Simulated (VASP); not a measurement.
Write the native input for VASP 6.6.1 that does the following.

| Property | Result |
| --- | --- |
| Task | electric field gradients |
| Functional | LDA |
| Potentials or basis | VASP PAW LDA potentials, release 64 (Te) |
| Cutoff | 520 eV |
| k mesh | 9 × 9 × 6 |
| Occupations | fermi-dirac, width 0.08 eV |
| Spin | no spin polarisation |
| Dipole correction | no |
| Further INCAR settings | ALGO = Normal; EDIFF = 1e-08; NBANDS = 16 |

The structure of Te lies in POSCAR:

```
Te
1.0
    4.4579994587      0.0445799946      0.0445799946
   -2.1903923216      3.8384507840      0.0163174105
    0.0592500000      0.0592500000      5.9250000000
Te
3
Direct
    0.7450000000      0.0000000000      0.3333333333
    0.0000000000      0.7450000000      0.6666666667
    0.2550000000      0.2550000000      0.0000000000
```

This cell differs from its parent crystal: equal xy, yz and zx shear strains of +2 %.

One way to write it, as run:

INCAR

```
PREC = Accurate ; ENCUT = 520
EDIFF = 1E-8 ; ISMEAR = -1
SIGMA = 0.08 ; LREAL = False
LASPH = True ; NELM = 60
ALGO = Normal ; ISIF = 2
LWAVE = False ; LCHARG = False
LEFG = True ; NBANDS = 16
```

KPOINTS

```
Automatic mesh
0
Gamma
  9 9 6
```

Potentials or basis: VASP PAW LDA potentials, release 64 (Te).

Launch:

```console
$ cat potpaw_LDA.64/Te/POTCAR > POTCAR
$ mpirun -np 1 vasp_std > vasp.out
```

Results of the run:

The pressure is -0.1 GPa, the largest force is 0.620 eV/Å and the band gap on the k mesh is 0.08 eV. The largest electric field gradient by atom is Te -539.6, -574.4, -553.4 V/Å².

Caveat: the cell differs from its parent crystal (equal xy, yz and zx shear strains of +2 %); the smearing spreads over this small gap; without QUAD_EFG the Cq values of the log hold for a quadrupole moment of 1 mb, not for the nuclei; spin-orbit coupling is left out, which moves the levels of the heavy elements.

It took 6.5 min on 1 thread of Intel(R) Xeon(R) Platinum 8259CL CPU @ 2.50GHz (Skylake/Cascade Lake), with other jobs on the host, peak memory 0.42 GiB.
